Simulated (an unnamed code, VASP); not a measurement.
**Two plane-wave programs on K**

Contents of INCAR:

```
  ALGO = Fast
  EDIFF = 1E-6
  ENCUT = 520
  GGA = PS
  ISIF = 2
  ISMEAR = 0
  LASPH = T
  LCHARG = F
  LREAL = F
  LWAVE = F
  NBANDS = 16
  NELM = 80
  PREC = Accurate
  SIGMA = 0.15
```

Contents of KPOINTS:

```
k-points
0
Gamma
  12 12 8
```

File POSCAR:

```
K
1.0
    2.5736768682     -4.2729295580      0.0000000000
    2.5736768682      4.2729295580      0.0000000000
    0.0000000000      0.0000000000      7.0096600391
K
2
Direct
    0.8206130200      0.1793869800      0.2500000000
    0.1793869800      0.8206130200      0.7500000000
```

Input for the unnamed code:

```yaml
crystal:
  lattice:
    - [2.5736768682, -4.272929558, 0.0]
    - [2.5736768682, 4.272929558, 0.0]
    - [0.0, 0.0, 7.0096600391]
  atoms:
    - { symbol: K, position: [0.82061302, 0.17938698, 0.25] }
    - { symbol: K, position: [0.17938698, 0.82061302, 0.75] }
basis:
  ecutwfc: 420
kpoints:
  mp_grid: { grid: [12, 12, 8] }
hamiltonian:
  xc: pbesol
scf:
  occupations: { method: gaussian, width: 0.15 }
output:
  forces: true
  stress: true
  eigenvalues: true
```

Alike in both runs: task single point; functional PBEsol; k mesh 12 × 12 × 8; occupations gaussian, width 0.15 eV; no spin polarisation.

```csv
,VASP,unnamed code
version,VASP 6.6.1,unnamed code
potentials or method,"VASP PAW PBE potentials, release 64 (K_sv)","scalar-relativistic, plane waves, PAW"
plane-wave cutoff (eV),520,420
valence electrons in the cell,18,18
```

|  | VASP | unnamed code | unnamed code less VASP |
| --- | --- | --- | --- |
| gap on the k mesh at the Fermi level (eV) | none | none | - |
| pressure (GPa) | -0.2 | -0.2 | +0.01 |
| traceless stress, the component that is largest in VASP (GPa) | 0.37 | 0.37 | 0.000 |
| rms of the force components (eV/Å) | 0.004 | 0.004 | -0.0003 |

VASP's potentials were made for PBE, not for PBEsol. Atom by atom the forces differ by 0.000 eV/Å (rms over components). A gap of «none» marks a metal or a gap that the smearing closes.

Time and hardware:

- unnamed code: 9.4 s of wall time on 1 thread (processor not recorded), started by `dft run input.yaml --threads 1 --pin off --max-ram 1228MiB --backend cpu --events-out ev --progress --plain --runs-dir out`.

Each run was timed once on a shared host, so it is rough. A time includes anything else that the run computed. The unnamed code was a development build.
